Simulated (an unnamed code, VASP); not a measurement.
HF in VASP and in the unnamed code

The input INCAR:

```
SYSTEM = HF
  PREC = Accurate
  ENCUT = 1350
  EDIFF = 1E-7
  ISMEAR = 0
  SIGMA = 0.1
  LREAL = .False.
  LASPH = .True.
  NELM = 120
  ALGO = Normal
  ISIF = 3
  LWAVE = .False.
  LCHARG = .False.
  GGA = PE
  IBRION = 2
  NSW = 90
  EDIFFG = -0.04
  GGA_COMPAT = .False.
  NELMIN = 4
```

The input KPOINTS:

```
regular mesh
0
Gamma
  6 6 4
  0 0 0
```

File POSCAR:

```
HF
1.0
    3.1483949697      0.0000000000      0.0000000000
    0.0000000000      3.1483949697      0.0000000000
    0.0000000000      0.0000000000      3.9782708177
H F
2 2
Direct
    0.0000000000      0.5000000000      0.2351000000
    0.5000000000      0.0000000000      0.7649000000
    0.0000000000      0.0000000000      0.0000000000
    0.5000000000      0.5000000000      0.0000000000
```

Input for the unnamed code:

```yaml
crystal:
  lattice:
    - [3.1483949697, 0.0, 0.0]
    - [0.0, 3.1483949697, 0.0]
    - [0.0, 0.0, 3.9782708177]
  atoms:
    - { symbol: H, position: [0.0, 0.5, 0.2351] }
    - { symbol: H, position: [0.5, 0.0, 0.7649] }
    - { symbol: F, position: [0.0, 0.0, 0.0] }
    - { symbol: F, position: [0.5, 0.5, 0.0] }
basis:
  ecutwfc: 420
kpoints:
  mp_grid: { grid: [6, 6, 4] }
hamiltonian:
  xc: pbe
scf:
  occupations: { method: gaussian, width: 0.1 }
  lower_state_search: "off"
output:
  forces: true
  stress: true
  eigenvalues: true
relax:
  adjacent_minimum: "off"
  f_tol: 0.04
  max_steps: 70
  cell: { stress_tol: 0.4 }
```

Alike in both runs: task relaxation of cell and atoms; functional PBE; k mesh 6 × 6 × 4; occupations gaussian, width 0.1 eV; no spin polarisation.

|  | VASP | unnamed code |
| --- | --- | --- |
| version | VASP 6.6.1 | unnamed code |
| potentials or method | VASP PAW PBE potentials, release 64 (H_h, F_h) | scalar-relativistic, plane waves, PAW |
| plane-wave cutoff (eV) | 1350 | 420 |
| valence electrons in the cell | 16 | 16 |

```csv
,VASP,unnamed code,unnamed code less VASP
"gap on the k mesh at the Fermi level, each at its own relaxed structure (eV)",2.96,3.01,+0.046
relaxed volume (Å³/atom),8.82,9.63,+0.810
relaxed length of the cell vector where the two differ most in proportion (Å),3.613,3.923,+0.3107
```

One of these differences is far larger than is usual between the two programs; its cause wasn't traced.

Cost of the runs:

- unnamed code: 9.4 s of wall time on 1 thread of an Arm Neoverse V1, started by `dft run input.yaml --threads 1 --pin off --max-ram 2560MiB --backend cpu --events-out ev --progress --plain --runs-dir out`.

Each run was timed once on a host shared with other jobs, which can slow it. The unnamed code's time covers its whole relaxation, of 8 steps. The unnamed code was a development build.
